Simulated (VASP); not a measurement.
Input of a VASP 6.6.1 run:

The input INCAR:

```
SYSTEM = SiSbAu2N3
PREC     = Accurate       ! precision mode
ENCUT    = 600            ! plane-wave cutoff, eV
EDIFF    = 1E-6           ! SCF threshold, eV
ISMEAR   = 0              ! smearing method
SIGMA    = 0.15           ! smearing width, eV
LREAL    = .FALSE.        ! projectors in reciprocal space
LASPH    = .TRUE.         ! aspherical terms in the spheres
NELM     = 120            ! most SCF steps
ALGO     = Normal         ! electronic algorithm
ISIF     = 2              ! what is computed and relaxed
LWAVE    = .FALSE.        ! write WAVECAR
LCHARG   = .TRUE.         ! write CHGCAR
GGA      = PE             ! functional
LELF     = .TRUE.         ! ELF
LVHAR    = .TRUE.       
NBANDS   = 32             ! bands
GGA_COMPAT= .FALSE.
```

KPOINTS

```
Automatic mesh
0
G
  3 3 2
  0 0 0
```

POSCAR

```
SiSbAu2N3
1.0
    4.8692063744     -0.0000000032      0.0000000000
   -2.4346031845      4.2168564181      0.0000000000
    0.0000000000      0.0000000000      5.3683040576
Si Sb Au N
1 1 2 3
Direct
    0.0000000000      0.0000000000      0.0000000000
    0.0000000000      0.0000000000      0.5000000000
    0.3333333333      0.6666666667      0.5000000000
    0.6666666667      0.3333333333      0.5000000000
    0.6407942135      0.0000000000      0.0000000000
    0.0000000000      0.6407942135      0.0000000000
    0.3592057865      0.3592057865      0.0000000000
```

Potentials or basis: VASP PAW PBE potentials, release 64 (Si, Sb, Au, N).

The run is started by

```console
$ cat potpaw_PBE.64/Si/POTCAR potpaw_PBE.64/Sb/POTCAR potpaw_PBE.64/Au/POTCAR potpaw_PBE.64/N/POTCAR > POTCAR
$ mpirun -np 1 vasp_std > vasp.out
```

Task: Predict the largest force.

Result: 0.018 eV/Å.

Task: Predict the pressure.

Result: 0.1 GPa.

Task: Estimate the band gap on the k mesh.

Result: Zero (bands 23 and 24 overlap by 1.17 eV).

Stress tensor (GPa, compression positive):
```
 0.21  0.00  0.00
 0.00  0.21  0.00
 0.00  0.00 -0.11
```

Caveat: the k points lie up to 0.59 Å⁻¹ apart, too coarse for converged energies and pressures of a metal; spin-orbit coupling is left out, which moves the levels of the heavy elements.

Cost: the PBE single point behind this (7 atoms in its input) took 58 s of wall time on one MPI rank of Intel Xeon 8481C. The host was shared with other jobs.
